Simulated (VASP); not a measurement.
# Mg3SnO4 (I4/mmm) in VASP: relaxation of cell and atoms with PBE

Aim: the relaxation of cell and atoms of Mg3SnO4 with PBE.

All numbers are computed with VASP 6.6.1; they aren't measurements. Logs are shortened: lines on timing, memory, paths and dates and some standing lists are left out, and cuts for length are marked.

## (1) The cell of the first run

The structure is tetragonal, space group I4/mmm (No. 139). Conventional cell: a = 6.528 Å, b = 6.528 Å, c = 5.536 Å, α = 90.00°, β = 90.00°, γ = 90.00°. Mg (site symmetry mmm) has 8 O at 2.69 Å and 4 Mg at 2.77 to 3.26 Å and 2 Sn at 3.26 Å within 3.5 Å. Within 3.5 Å of Mg (site symmetry 4/mmm) lie 8 O at 2.69 Å and 2 Sn at 2.77 Å and 4 Mg at 3.26 Å. Within 3.5 Å of Sn (site symmetry 4/mmm) lie 8 O at 2.69 Å and 6 Mg at 2.77 to 3.26 Å. O (site symmetry 2/m) has 6 Mg at 2.69 Å and 2 Sn at 2.69 Å and 6 O at 2.77 to 3.26 Å within 3.5 Å.

The cell was generated, and may not be a known phase.

## (2) Relaxation of cell and atoms, PBE

INCAR

```
SYSTEM = Mg3SnO4
PREC = Accurate
ENCUT = 600
EDIFF = 1E-7
ISMEAR = 0
SIGMA = 0.15
LREAL = .False.
LASPH = .True.
NELM = 120
ALGO = Normal
ISIF = 3
LWAVE = .False.
LCHARG = .False.
GGA = PE
IBRION = 2
NSW = 36
EDIFFG = -0.08
GGA_COMPAT = .False.
NELMIN = 4
```

KPOINTS

```
regular mesh
0
Gamma
  3 3 3
  0 0 0
```

POSCAR

```
Mg3SnO4
1.0
   -3.2637601000      3.2637601000      2.7682203500
    3.2637601000     -3.2637601000      2.7682203500
    3.2637601000      3.2637601000     -2.7682203500
Mg Sn O
3 1 4
Direct
    0.5000000000      0.0000000000      0.5000000000
    0.0000000000      0.5000000000      0.5000000000
    0.5000000000      0.5000000000      0.0000000000
    0.0000000000      0.0000000000      0.0000000000
    0.5000000000      0.5000000000      0.5000000000
    0.0000000000      0.0000000000      0.5000000000
    0.5000000000      0.0000000000      0.0000000000
    0.0000000000      0.5000000000      0.0000000000
```

Potentials or basis: VASP PAW PBE potentials, release 64 (Mg, Sn_d, O).

On the command line:

```
$ cat potpaw_PBE.64/Mg/POTCAR potpaw_PBE.64/Sn_d/POTCAR potpaw_PBE.64/O/POTCAR > POTCAR
$ mpirun -np 1 vasp_std > vasp.out
```

OUTCAR:

```text
SYSTEM = Mg3SnO4
   PREC = Accurate
   ENCUT = 600
   EDIFF = 1E-7
   ISMEAR = 0
   LREAL = .False.
   LASPH = .True.
   NELM = 120
   ISIF = 3
   GGA = PE
   IBRION = 2
   NSW = 36
   EDIFFG = -0.08
   NELMIN = 4

 ion  position               nearest neighbor table
   1  0.500  0.000  0.500-   5 2.69   6 2.69   7 2.69   8 2.69   7 2.69   5 2.69   6 2.69   8 2.69
                             2 2.77   2 2.77   3 3.26   4 3.26   4 3.26   3 3.26
   2  0.000  0.500  0.500-   5 2.69   6 2.69   7 2.69   8 2.69   8 2.69   6 2.69   5 2.69   7 2.69
                             1 2.77   1 2.77   3 3.26   3 3.26   4 3.26   4 3.26
   3  0.500  0.500  0.000-   5 2.69   6 2.69   7 2.69   8 2.69   5 2.69   7 2.69   8 2.69   6 2.69
                             4 2.77   4 2.77   2 3.26   2 3.26   1 3.26   1 3.26
   4  0.000  0.000  0.000-   5 2.69   6 2.69   7 2.69   8 2.69   6 2.69   8 2.69   7 2.69   5 2.69
                             3 2.77   3 2.77   2 3.26   1 3.26   1 3.26   2 3.26
   5  0.500  0.500  0.500-   1 2.69   2 2.69   3 2.69   4 2.69   3 2.69   1 2.69   2 2.69   4 2.69

   6  0.000  0.000  0.500-   1 2.69   2 2.69   3 2.69   4 2.69   4 2.69   2 2.69   1 2.69   3 2.69

   7  0.500  0.000  0.000-   1 2.69   2 2.69   3 2.69   4 2.69   1 2.69   3 2.69   4 2.69   2 2.69

   8  0.000  0.500  0.000-   1 2.69   2 2.69   3 2.69   4 2.69   2 2.69   4 2.69   3 2.69   1 2.69

  LATTYP: Found a body centered tetragonal cell.
 ALAT       =     6.5275202000
 C/A-ratio  =     0.8481690643

  Lattice vectors:

 A1 = (  -3.2637601000,   3.2637601000,   2.7682203500)
 A2 = (   3.2637601000,  -3.2637601000,   2.7682203500)
 A3 = (   3.2637601000,   3.2637601000,  -2.7682203500)

Analysis of symmetry for initial positions (statically):
=====================================================================
 Subroutine PRICEL returns:
 Original cell was already a primitive cell.

 Routine SETGRP: Setting up the symmetry group for a
 body centered tetragonal supercell.

 Subroutine GETGRP returns: Found 16 space group operations
 (whereof 16 operations were pure point group operations)
 out of a pool of 16 trial point group operations.

The static configuration has the point symmetry D_4h.

Analysis of symmetry for dynamics (positions and initial velocities):
=====================================================================
 Subroutine PRICEL returns:
 Original cell was already a primitive cell.

 Routine SETGRP: Setting up the symmetry group for a
 body centered tetragonal supercell.

 Subroutine GETGRP returns: Found 16 space group operations
 (whereof 16 operations were pure point group operations)
 out of a pool of 16 trial point group operations.

The dynamic configuration has the point symmetry D_4h.

 Subroutine INISYM returns: Found 16 space group operations
 (whereof 16 operations are pure point group operations),
 and found     1 'primitive' translations

----------------------------------------------------------------------------------------

                                     Primitive cell

  volume of cell :     117.9498

  direct lattice vectors                    reciprocal lattice vectors
    -3.263760100  3.263760100  2.768220350     0.000000000  0.153197534  0.180621460
     3.263760100 -3.263760100  2.768220350     0.153197534  0.000000000  0.180621460
     3.263760100  3.263760100 -2.768220350     0.153197534  0.153197534  0.000000000

  length of vectors
     5.382128193  5.382128193  5.382128193     0.236840867  0.236840867  0.216654031

  position of ions in fractional coordinates (direct lattice)
     0.500000000  0.000000000  0.500000000
     0.000000000  0.500000000  0.500000000
     0.500000000  0.500000000  0.000000000
     0.000000000  0.000000000  0.000000000
     0.500000000  0.500000000  0.500000000
     1.000000000  1.000000000  0.500000000
     0.500000000  0.000000000  0.000000000
     0.000000000  0.500000000  0.000000000

  ion indices of the primitive-cell ions
   primitive index   ion index
                 1           1
                 2           2
                 3           3
                 4           4
                 5           5
                 6           6
                 7           7
                 8           8

----------------------------------------------------------------------------------------

 KPOINTS: regular mesh

Automatic generation of k-mesh.
 Grid dimensions read from file:
 generate k-points for:    3    3    3

 Generating k-lattice:

  Cartesian coordinates                     Fractional coordinates (reciprocal lattice)
     0.000000000  0.051065845  0.060207153     0.333333333  0.000000000 -0.000000000
     0.051065845  0.000000000  0.060207153     0.000000000  0.333333333 -0.000000000
     0.051065845  0.051065845  0.000000000     0.000000000  0.000000000  0.333333333

  Length of vectors
     0.078946956  0.078946956  0.072218010

  Shift w.r.t. Gamma in fractional coordinates (k-lattice)
     0.000000000  0.000000000  0.000000000

 Subroutine IBZKPT returns following result:
 ===========================================

 Found      6 irreducible k-points:

 Following reciprocal coordinates:
            Coordinates               Weight
  0.000000  0.000000  0.000000      1.000000
  0.333333  0.000000 -0.000000      8.000000
  0.333333  0.333333 -0.000000      8.000000
 -0.333333  0.333333  0.000000      4.000000
 -0.333333  0.333333  0.333333      4.000000
 -0.333333 -0.333333  0.333333      2.000000
   k-points           NKPTS =      6   k-points in BZ     NKDIM =      6   number of bands    NBANDS=     27
   number of dos      NEDOS =    301   number of ions     NIONS =      8
   total plane-waves  NPLWV = 110592
   dimension x,y,z NGX =    48 NGY =   48 NGZ =   48
   dimension x,y,z NGXF=    96 NGYF=   96 NGZF=   96
   ions per type =               3   1   4
   NGX,Y,Z   is equivalent  to a cutoff of  14.83, 14.83, 14.83 a.u.
   NGXF,Y,Z  is equivalent  to a cutoff of  29.65, 29.65, 29.65 a.u.
 SYSTEM =  Mg3SnO4
   PREC   = accura    normal or accurate (medium, high low for compatibility)
   ISTART =      0    job   : 0-new  1-cont  2-samecut
   ICHARG =      2    charge: 1-file 2-atom 10-const
   ISPIN  =      1    spin polarized calculation?
   LNONCOLLINEAR =      F non collinear calculations
   LSORBIT =      F    spin-orbit coupling
   LASPH  =      T    aspherical Exc in radial PAW
   ENCUT  =  600.0 eV  44.10 Ry    6.64 a.u.  10.75 10.75 10.75*2*pi/ulx,y,z
   NELM   =    120;   NELMIN=  4; NELMDL= -5     # of ELM steps
   EDIFF  = 0.1E-06   stopping-criterion for ELM
   LREAL  =      F    real-space projection
   EDIFFG = -.8E-01   stopping-criterion for IOM
   NSW    =     36    number of steps for IOM
   IBRION =      2    ionic relax: 0-MD 1-quasi-New 2-CG
   NFREE  =      1    steps in history (QN), initial steepest desc. (CG)
   ISIF   =      3    stress and relaxation
   ISYM   =      2    0-nonsym 1-usesym 2-fastsym
   POTIM  = 0.5000    time-step for ionic-motion
   TEBEG  =    0.0;   TEEND  =   0.0 temperature during run
   PSTRESS=    0.0 pullay stress
   NELECT =      44.0000    total number of electrons
   NUPDOWN=      -1.0000    fix difference up-down
   EMIN   =  10.00;   EMAX   =-10.00  energy-range for DOS
   EFERMI =   0.00;   METHOD = LEGACY
   ISMEAR =     0;   SIGMA  =   0.15  broadening in eV -4-tet -1-fermi 0-gaus
   EFERMI_NEDOS =   21; number of points for ismear=-14 and -15
   IALGO  =     38    algorithm
   IMIX   =      4    mixing-type and parameters
     AMIX     =   0.40;   BMIX     =  1.00
     AMIX_MAG =   1.60;   BMIX_MAG =  1.00
  volume/ion in A,a.u.               =      14.74        99.50
  Fermi-wavevector in a.u.,A,eV,Ry     =   1.178492  2.227027 18.896366  1.388844
  Thomas-Fermi vector in A             =   2.314820
   LORBIT       =      0    0 simple, 1 ext, 2 COOP (PROOUT), +10 PAW based schemes
   GGA     = PE    functional components
   LHFCALC =     F    Hartree Fock is set to
   AEXX    =    0.0000 exact exchange contribution
   IVDW    =     0    specifies the selected vdW correction
   LEPSILON=     F    determine dielectric tensor
   LRPA    =     F    only Hartree local field effects (RPA)
 conjugate gradient relaxation of ions
 non-spin polarized calculation
 Gauss-broadening in eV      SIGMA  =   0.15
  energy-cutoff  :      600.00
  volume of cell :      117.95
 maximum number of plane-waves:      3947
 NGX is ok and might be reduce to    48

--------------------------------------- Ionic step        1  -------------------------------------------

 number of electron      44.0000001 magnetization

 Free energy of the ion-electron system (eV)
  ---------------------------------------------------
  ext. energy  EPLUGINS =         0.00000000
  ---------------------------------------------------
  free energy    TOTEN  =       -35.96709457 eV

  energy without entropy =      -35.95321203  energy(sigma->0) =      -35.96015330

 E-fermi :   3.8415     XC(G=0):  -9.8367

 val. band max:        3.7136494146   @ k =   0.3333   0.3333  -0.0000
 cond. band min:       4.9173492831   @ k =   0.3333   0.0000  -0.0000
 fundamental gap:      1.2036998685
 Fermi energy:         3.8414760634

 k-point     1 :       0.0000    0.0000    0.0000
  band No.  band energies     occupation
      1     -17.4291      2.00000
      2     -17.3546      2.00000
      3     -17.3546      2.00000
      4     -17.3266      2.00000
      5     -17.3039      2.00000
      6     -13.3721      2.00000
[... 19 lines left out ...]
     26       7.5966      0.00000
     27       9.2481      0.00000
[... 338 lines left out ...]
 POSITION                                       TOTAL-FORCE (eV/Angst)
 -----------------------------------------------------------------------------------
      0.00000      2.83532      0.00000         0.000000      0.000000     -0.000000
      0.00000      2.83532      2.82291         0.000000      0.000000      0.000000
      0.00000      0.00000      2.82291         0.000000      0.000000      0.000000
      0.00000      5.67064      0.00000         0.000000     -0.000000     -0.000000
      1.41766      1.41766      1.41146         0.000000     -0.000000      0.000000
      1.41766      1.41766      4.23437        -0.000000     -0.000000     -0.000000
     -1.41766      1.41766      1.41146        -0.000000      0.000000      0.000000
     -1.41766      1.41766      4.23437        -0.000000      0.000000     -0.000000
 -----------------------------------------------------------------------------------
    total drift:                                0.000000      0.000000     -0.000000

  FREE ENERGIE OF THE ION-ELECTRON SYSTEM (eV)
  ---------------------------------------------------
  free  energy   TOTEN  =       -39.4951982408 eV

  energy  without entropy=      -39.4822417187  energy(sigma->0) =      -39.48871998

--------------------------------------- Ionic step        6  -------------------------------------------

 number of electron      44.0000009 magnetization

 Free energy of the ion-electron system (eV)
  ---------------------------------------------------
  ext. energy  EPLUGINS =         0.00000000
  ---------------------------------------------------
  free energy    TOTEN  =       -39.49648570 eV

  energy without entropy =      -39.48352770  energy(sigma->0) =      -39.49000670

 E-fermi :   7.2651     XC(G=0): -10.9829

 val. band max:        7.1430213824   @ k =   0.3333   0.3333  -0.0000
 cond. band min:       8.8417174686   @ k =   0.3333   0.0000  -0.0000
 fundamental gap:      1.6986960862
 Fermi energy:         7.2651068347

 k-point     1 :       0.0000    0.0000    0.0000
  band No.  band energies     occupation
      1     -14.5083      2.00000
      2     -14.5083      2.00000
      3     -14.5079      2.00000
      4     -14.4641      2.00000
      5     -14.4624      2.00000
      6     -12.5286      2.00000
[... 19 lines left out ...]
     26      12.9543      0.00000
     27      12.9814      0.00000
[... 161 lines left out ...]
 VOLUME and BASIS-vectors are now :
 -----------------------------------------------------------------------------
  energy-cutoff  :      600.00
  volume of cell :       91.22
      direct lattice vectors                 reciprocal lattice vectors
    -2.837551590  2.837551590  2.832259309     0.000000000  0.176208250  0.176537508
     2.837551590 -2.837551590  2.832259309     0.176208250  0.000000000  0.176537508
     2.837551590  2.837551590 -2.832259309     0.176208250  0.176208250  0.000000000

 POSITION                                       TOTAL-FORCE (eV/Angst)
 -----------------------------------------------------------------------------------
      0.00000      2.83755      0.00000         0.000000      0.000000      0.000000
      2.83755      0.00000      0.00000        -0.000000      0.000000     -0.000000
      0.00000      0.00000      2.83226        -0.000000      0.000000     -0.000000
      0.00000     -0.00000      0.00000         0.000000      0.000000     -0.000000
      1.41878      1.41878      1.41613         0.000000     -0.000000      0.000000
      1.41878      1.41878     -1.41613         0.000000      0.000000     -0.000000
     -1.41878      1.41878      1.41613        -0.000000      0.000000      0.000000
      1.41878     -1.41878      1.41613        -0.000000     -0.000000     -0.000000
 -----------------------------------------------------------------------------------
    total drift:                                0.000000      0.000000     -0.000000

  FREE ENERGIE OF THE ION-ELECTRON SYSTEM (eV)
  ---------------------------------------------------
  free  energy   TOTEN  =       -39.4964857047 eV

  energy  without entropy=      -39.4835277016  energy(sigma->0) =      -39.49000670

 reached required accuracy - stopping structural energy minimisation
```

Wall time 4.7 min (1 thread of Intel Xeon 8481C, shared host); peak memory 0.35 GiB.

Results:

```
Free energy                           : -39.4965 eV
Relaxed volume                        : 11.40 Å³/atom
Relaxed cell                          : a = 4.912 Å, b = 4.912 Å, c = 4.912 Å, α = 109.42°, β = 109.42°, γ = 109.57°
Space group after relaxing (to 0.1 Å) : Im-3m (No. 229)
Energy gained by relaxing             : 441.2 meV/atom
Ionic steps                           : 6
Pressure after relaxing               : -0.2 GPa
Band gap on the k mesh                : zero (bands 22 and 23 overlap by 0.20 eV)
```

Stress tensor (GPa, compression positive):
```
-0.35  0.00  0.00
 0.00 -0.35  0.00
 0.00  0.00  0.18
```

The path:
| step | energy change (eV) | largest force (eV/Å) | pressure (GPa) | volume (Å³) |
| --- | --- | --- | --- | --- |
| 1 | 0.0000 | 0.0000 | -16.87 | 117.95 |
| 2 | -3.4986 | 0.0000 | -1.60 | 92.32 |
| 3 | -3.5016 | 0.0000 | -2.39 | 92.94 |
| 4 | -3.4997 | 0.0000 | -2.98 | 93.43 |
| 5 | -3.5281 | 0.0000 | 0.43 | 90.77 |
| 6 | -3.5294 | 0.0000 | -0.17 | 91.22 |

Final structure:
```cif
data_structure
_symmetry_space_group_name_H-M 'P 1'
_symmetry_Int_Tables_number 1
_cell_length_a 4.9117
_cell_length_b 4.9117
_cell_length_c 4.9117
_cell_angle_alpha 109.421
_cell_angle_beta 109.421
_cell_angle_gamma 109.572
_cell_volume 91.22
loop_
_atom_site_label
_atom_site_type_symbol
_atom_site_fract_x
_atom_site_fract_y
_atom_site_fract_z
_atom_site_occupancy
Mg1 Mg 0.50000 0.00000 0.50000 1
Mg2 Mg 0.00000 0.50000 0.50000 1
Mg3 Mg 0.50000 0.50000 0.00000 1
Sn1 Sn 0.00000 0.00000 0.00000 1
O1 O 0.50000 0.50000 0.50000 1
O2 O 0.00000 0.00000 0.50000 1
O3 O 0.50000 0.00000 0.00000 1
O4 O 0.00000 0.50000 0.00000 1
```

Levels at points of the mesh, in eV from the Fermi level:
```
           k point  band 19  band 20  band 21  band 22  band 23  band 24  band 25  band 26
(0.00, 0.00, 0.00)    -3.25    -2.58    -2.34    -2.32    -0.32     1.81     1.82     5.69
```

Caveat: the k points lie up to 0.52 Å⁻¹ apart in the final cell; the volume moved by over 15 % at a fixed basis, so the end points are rough; semilocal functionals underestimate gaps, and a narrow one can read as zero; spin-orbit coupling is left out, which moves the levels of the heavy elements.

The gap in the log of VASP goes by the Fermi energy; the results here count the filled bands.